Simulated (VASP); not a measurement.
**CdO: single point with r2SCAN**

The system is CdO.

```
Cd O
1.0
     0.00000    2.34780    2.34780
     2.34780    0.00000    2.34780
     2.34780    2.34780    0.00000
Cd O
1 1
Cartesian
  0.0000 0.0000 0.0000
  2.3478 2.3478 2.3478
```

```yaml
Program: VASP 6.6.1
Task: single point
Functional: r2SCAN
Potentials_or_basis: VASP PAW PBE potentials, release 64 (Cd, O)
Cutoff: 660 eV
k_mesh: 7 × 7 × 7
Occupations: fermi-dirac, width 0.1 eV
Spin: no spin polarisation
Dipole_correction: no
Further_INCAR_settings: ALGO = Normal; EDIFF = 1e-06; NBANDS = 16
```

* Pressure: 2.6 GPa
* Band gap on the k mesh: 0.15 eV (least direct gap 1.44 eV)

Levels at points of the mesh, in eV from the valence-band top:
| k point | band 6 | band 7 | band 8 | band 9 | band 10 | band 11 | band 12 | band 13 |
| --- | --- | --- | --- | --- | --- | --- | --- | --- |
| (0.00, 0.00, 0.00) | -6.49 | -1.30 | -1.30 | -1.30 | 0.15 | 15.79 | 17.86 | 17.86 |

Run time: 97 s on 1 thread of Intel Xeon 8259CL (shared host), peak memory 0.17 GiB.

Caveat: the smearing spreads over this small gap; semilocal functionals underestimate gaps, and a narrow one can read as zero; the PAW data sets were made with another functional, which shifts forces and pressure a little; an odd mesh through Γ misses points on the zone boundary, where band edges can lie.
